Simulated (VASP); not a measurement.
Write the native input for VASP 6.6.1 that does the following.

- Task: single point
- Functional: PBEsol
- Potentials or basis: VASP PAW PBE potentials, release 64 (Co)
- Cutoff: 600 eV
- k mesh: 12 × 12 × 7
- Occupations: fermi-dirac, width 0.05 eV
- Spin: collinear spin, ferromagnetic start
- Starting moments: [2.0, 2.0] μB
- Dipole correction: no
- Further INCAR settings: ALGO = Normal; EDIFF = 1e-06; NBANDS = 20

The structure of Co lies in POSCAR:

```
Co
1.0
    2.4873648738     -0.0248736487      0.0000000000
   -1.2652236486      2.1665579936      0.0000000000
    0.0000000000      0.0000000000      4.0632895034
Co
2
Direct
    0.3333333333      0.6666666667      0.7401390000
    0.6666666667      0.3333333333      0.2598610000
```

The input as run:

INCAR

```
SYSTEM = Co
PREC = Accurate ; ENCUT = 600
EDIFF = 1E-6 ; ISMEAR = -1
SIGMA = 0.05 ; LREAL = .FALSE.
LASPH = .TRUE. ; NELM = 200
ALGO = Normal ; ISIF = 2
LWAVE = .FALSE. ; LCHARG = .FALSE.
ISPIN = 2 ; MAGMOM = 2 2
LORBIT = 11 ; LMAXMIX = 4
GGA = PS ; NBANDS = 20
GGA_COMPAT = .FALSE.
```

KPOINTS

```
regular mesh
0
G
  12 12 7
  0 0 0
```

Potentials or basis: VASP PAW PBE potentials, release 64 (Co).

Run with:

```sh
$ cat potpaw_PBE.64/Co/POTCAR > POTCAR
$ mpirun -np 1 vasp_std > vasp.out
```

It gave:

```
Pressure                                              : -10.0 GPa
Largest force                                         : 0.432 eV/Å
Net moment                                            : 3.25 μB per cell
Site moments                                          : Co +1.64 μB
Valence electrons inside the program's atomic spheres : Co 8.27
```

Caveat: the cell stands under tension; the PAW data sets were made with another functional, which shifts forces and pressure a little.

Run time: 11 min on 1 thread of Intel Xeon 8259CL, on a shared host, peak memory 0.45 GiB.
